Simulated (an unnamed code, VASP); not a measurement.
BaMgTiO3 in VASP and in the unnamed code

INCAR

```
ALGO     = Normal         # electronic algorithm
EDIFF    = 1E-6           # SCF threshold, eV
ENCUT    = 600            # plane-wave cutoff, eV
GGA      = PE             # functional
GGA_COMPAT= F            
ISIF     = 2              # what is computed and relaxed
ISMEAR   = 0              # smearing method
ISPIN    = 2              # spin polarisation
LASPH    = T              # aspherical terms in the spheres
LCHARG   = F              # write CHGCAR
LDAU     = T              # DFT+U
LDAUJ    = 0 0 0 0      
LDAUL    = -1 -1 2 -1     # shell
LDAUPRINT= 1            
LDAUTYPE = 2            
LDAUU    = 0 0 4 0        # U, eV
LMAXMIX  = 4              # l up to which the mixer works
LORBIT   = 11             # projections on sites
LREAL    = F              # projectors in reciprocal space
LWAVE    = F              # write WAVECAR
MAGMOM   = 0 0 1 0 0 0    # initial moments
NBANDS   = 34             # bands
NELM     = 200            # most SCF steps
PREC     = Accurate       # precision mode
SIGMA    = 0.1            # smearing width, eV
```

KPOINTS

```
k-points
0
Gamma
  4 4 4
```

The input POSCAR:

```
BaMgTiO3
1.0
    4.2445705032     -3.1222515491      0.0000000000
    4.2445705032      3.1222515491      0.0000000000
   -1.7581766204      0.0000000000      4.3904501942
Ba Mg Ti O
1 1 1 3
Direct
    0.0434687200      0.0434687200      0.9676899800
    0.3470166500      0.3470166500      0.6784669500
    0.5853657500      0.5853657500      0.4098466600
    0.4304633100      0.9491523000      0.5153796400
    0.9491523000      0.4304633100      0.5153796400
    0.3744332700      0.3744332700      0.1132371200
```

Input for the unnamed code:

```yaml
crystal:
  lattice:
    - [4.2445705032, -3.1222515491, 0.0]
    - [4.2445705032, 3.1222515491, 0.0]
    - [-1.7581766204, 0.0, 4.3904501942]
  atoms:
    - { symbol: Ba, position: [0.04346872, 0.04346872, 0.96768998] }
    - { symbol: Mg, position: [0.34701665, 0.34701665, 0.67846695] }
    - { symbol: Ti, position: [0.58536575, 0.58536575, 0.40984666], spin: 1.0 }
    - { symbol: O, position: [0.43046331, 0.9491523, 0.51537964] }
    - { symbol: O, position: [0.9491523, 0.43046331, 0.51537964] }
    - { symbol: O, position: [0.37443327, 0.37443327, 0.11323712] }
basis:
  ecutwfc: 420
kpoints:
  mp_grid: { grid: [4, 4, 4] }
hamiltonian:
  xc: pbe
  hubbard: { sites: [{ species: Ti, l: d, u_eff: 4.0 }] }
scf:
  occupations: { method: gaussian, width: 0.1 }
  lower_state_search: "off"
output:
  forces: true
  stress: true
  eigenvalues: true
  populations: true
magnetization:
  spin_polarized: true
```

Alike in both runs: task single point; functional PBE; k mesh 4 × 4 × 4; occupations gaussian, width 0.1 eV; collinear spin; Hubbard terms Ti d U = 4.0 eV.

```csv
,VASP,unnamed code
version,VASP 6.6.1,unnamed code
potentials or method,"VASP PAW PBE potentials, release 64 (Ba_sv, Mg, Ti_sv, O)","scalar-relativistic, plane waves, PAW"
plane-wave cutoff (eV),600,420
valence electrons in the cell,42,50
```

The unnamed code gave:

* gap on the k mesh at the Fermi level (eV): 0.93
* least direct gap on the mesh (eV): 0.93
* pressure (GPa): 1.8
* traceless stress, the component that is largest in VASP (GPa): -1.32
* rms of the force components (eV/Å): 0.287
* net moment per atom (μB): 0.00

Q: What did VASP give for the same quantities?

A: gap on the k mesh at the Fermi level (eV): 0.74; least direct gap on the mesh (eV): 0.74; pressure (GPa): 3.0; traceless stress, the component that is largest in VASP (GPa): -1.45; rms of the force components (eV/Å): 0.357; net moment per atom (μB): 0.00.

The programs project onto different local orbitals, so the same U acts differently, and such runs can settle in different states. Atom by atom the forces differ by 0.114 eV/Å (rms over components). VASP's potentials hold 42 valence electrons a cell and the unnamed code's 50, so a difference there can come from the potentials and not from the codes. The unnamed code's warnings: seeded moment not kept.

Spin-orbit coupling is off throughout.

Run times:

|  | VASP | unnamed code |
| --- | --- | --- |
| wall time | not given | 104 s |
| run on | 1 core | 1 thread |
| processor | Intel Xeon 8259CL | not recorded |
| launch command | `mpirun -np 1 vasp_std > vasp.out` | `dft run input.yaml --threads 1 --pin off --max-ram 2560MiB --backend cpu --events-out ev --progress --plain --runs-dir out` |

Each run was timed once on a host shared with other jobs, which can slow it. A time includes anything else that the run computed. The unnamed code was a development build. These times show the scale of the cost.
